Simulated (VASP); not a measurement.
# BAs: G0W0 quasiparticle levels with PBE

The system is BAs.

```
B As
1.0
    -0.01595    2.37592    2.37592
     2.37592   -0.01595    2.37592
     2.37592    2.37592   -0.01595
B As
1 1
Direct
  0.99971 0.99971 0.99971
  0.25029 0.25029 0.25029
```

```json
{
 "Program": "VASP 6.6.1",
 "Task": "G0W0 quasiparticle levels",
 "Functional": "PBE",
 "Potentials or basis": "VASP PAW PBE potentials, release 64 (B_GW, As_GW)",
 "Cutoff": "500 eV",
 "k mesh": "6 × 6 × 6",
 "Occupations": "gaussian, width 0.01 eV",
 "Spin": "no spin polarisation",
 "Dipole correction": "no",
 "GW scheme": "G0W0",
 "GW iterations": "1",
 "Cutoff of the response function": "150",
 "Frequency points": "96",
 "Empty bands": "113",
 "Further INCAR settings": "ALGO = EVGW0; EDIFF = 1e-08; NBANDS = 117"
}
```

```
Quasiparticle gap                                   : 1.82 eV
Least direct quasiparticle gap                      : 3.99 eV
Band gap of the starting levels on the mesh         : 1.21 eV
Least direct gap of the starting levels on the mesh : 3.18 eV
```

Run time: 7.6 min on 1 thread of Intel Xeon 8259CL, with other jobs on the host, peak memory 0.62 GiB.

Caveat: the k points lie up to 0.38 Å⁻¹ apart; bands, screening cutoff and mesh are small and nothing is extrapolated, so the quasiparticle values aren't converged.
